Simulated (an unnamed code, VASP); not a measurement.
**One calculation of TiO2, two programs**

The input POSCAR:

```
TiO2
1.0
   -1.8888988106      1.8888988106      4.8875498066
    1.8888988106     -1.8888988106      4.8875498066
    1.8888988106      1.8888988106     -4.8875498066
Ti O
2 4
Direct
    0.7500000000      0.2500000000      0.5000000000
    0.0000000000      0.0000000000      0.0000000000
    0.5450037532      0.0450037532      0.5000000000
    0.7950037532      0.7950037532      0.0000000000
    0.2049962468      0.2049962468      0.0000000000
    0.9549962468      0.4549962468      0.5000000000
```

Contents of INCAR.step1:

```
SYSTEM = TiO2
  PREC = Accurate
  ENCUT = 520
  ISMEAR = 0
  SIGMA = 0.01
  LREAL = .FALSE.
  LASPH = .TRUE.
  NELM = 100
  NBANDS = 33
  GGA = PE
  ALGO = Normal
  EDIFF = 1E-4
  LWAVE = .TRUE.
  LCHARG = .FALSE.
```

Contents of INCAR.step2:

```
SYSTEM = TiO2
  PREC = Accurate
  ENCUT = 520
  EDIFF = 1E-6
  ISMEAR = 0
  SIGMA = 0.01
  LREAL = .FALSE.
  LASPH = .TRUE.
  NELM = 100
  ALGO = Normal
  ISIF = 2
  LWAVE = .FALSE.
  LCHARG = .TRUE.
  METAGGA = R2SCAN
  LMIXTAU = .TRUE.
  LELF = .TRUE.
  LVHAR = .TRUE.
  NBANDS = 33
  ISTART = 1
```

Contents of KPOINTS:

```
Automatic mesh
0
G
  10 10 10
  0 0 0
```

Input for the unnamed code:

```yaml
crystal:
  lattice:
    - [-1.8888988106, 1.8888988106, 4.8875498066]
    - [1.8888988106, -1.8888988106, 4.8875498066]
    - [1.8888988106, 1.8888988106, -4.8875498066]
  atoms:
    - { symbol: Ti, position: [0.75, 0.25, 0.5] }
    - { symbol: Ti, position: [0.0, 0.0, 0.0] }
    - { symbol: O, position: [0.5450037532, 0.0450037532, 0.5] }
    - { symbol: O, position: [0.7950037532, 0.7950037532, 0.0] }
    - { symbol: O, position: [0.2049962468, 0.2049962468, 0.0] }
    - { symbol: O, position: [0.9549962468, 0.4549962468, 0.5] }
kpoints:
  mp_grid: { grid: [10, 10, 10] }
  band_path:
    path:
      - [0.0, 0.0, 0.0]
      - [0.0, 0.0, 0.5]
      - [0.25, 0.25, 0.25]
      - [0.0, 0.5, 0.0]
      - [0.5, 0.5, -0.5]
      - [0.2888485976, 0.7111514024, -0.2888485976]
      - [-0.2888485976, 0.2888485976, 0.2888485976]
      - [-0.0776971953, 0.0776971953, 0.5]
      - [0.5, 0.5, -0.0776971953]
      - [0.3, 0.3, -0.3]
      - [0.0, 0.0, 0.427083]
    npoints: 1
hamiltonian:
  xc: r2scan
scf:
  occupations: { method: fixed }
  n_extra_bands: 5
output:
  forces: true
  stress: true
  eigenvalues: true
  write_density: true
  write_potential: true
  elf: true
  volumetric_format: npy
```

Change from the starting cell: uniaxial_z strain +2.0%.

Alike in both runs: task single point; functional r2SCAN; k mesh 10 × 10 × 10; no spin polarisation.

```csv
,VASP,unnamed code
version,VASP 6.6.1,unnamed code
potentials or method,"VASP PAW PBE potentials, release 64 (Ti_sv, O)","plane waves, PAW"
plane-wave cutoff (eV),520,500
occupations,"gaussian, width 0.01 eV",fixed
valence electrons in the cell,48,48
```

The unnamed code gave:

| Item | Value |
| --- | --- |
| gap on the k mesh at the Fermi level (eV) | 2.58 |
| pressure (GPa) | -3.3 |
| traceless stress, the component that is largest in VASP (GPa) | -0.76 |
| rms of the force components (eV/Å) | 0.000 |

Problem. Estimate VASP's values.

Solution. gap on the k mesh at the Fermi level (eV): 2.60; pressure (GPa): -2.2; traceless stress, the component that is largest in VASP (GPa): -0.95; rms of the force components (eV/Å): 0.012.

VASP's potentials were made for PBE, not for r2SCAN. Atom by atom the forces differ by 0.012 eV/Å (rms over components).

Cost of the runs:

|  | unnamed code | VASP |
| --- | --- | --- |
| wall time | 14 s | not given |
| run on | 2 threads | 1 core |
| processor | AMD EPYC 7R13 (Zen 3) | AMD EPYC 9R45 (Zen 5) |
| launch command | `dft run input.yaml --threads 2 --pin off --max-ram 29491MiB --backend cpu --events-out ev --progress --plain --runs-dir out` | `mpirun -np 1 vasp_std > vasp.out` |

Each run was timed once on a host shared with other jobs, which can slow it. A time includes anything else that the run computed. The unnamed code was a development build. These times show the scale of the cost.
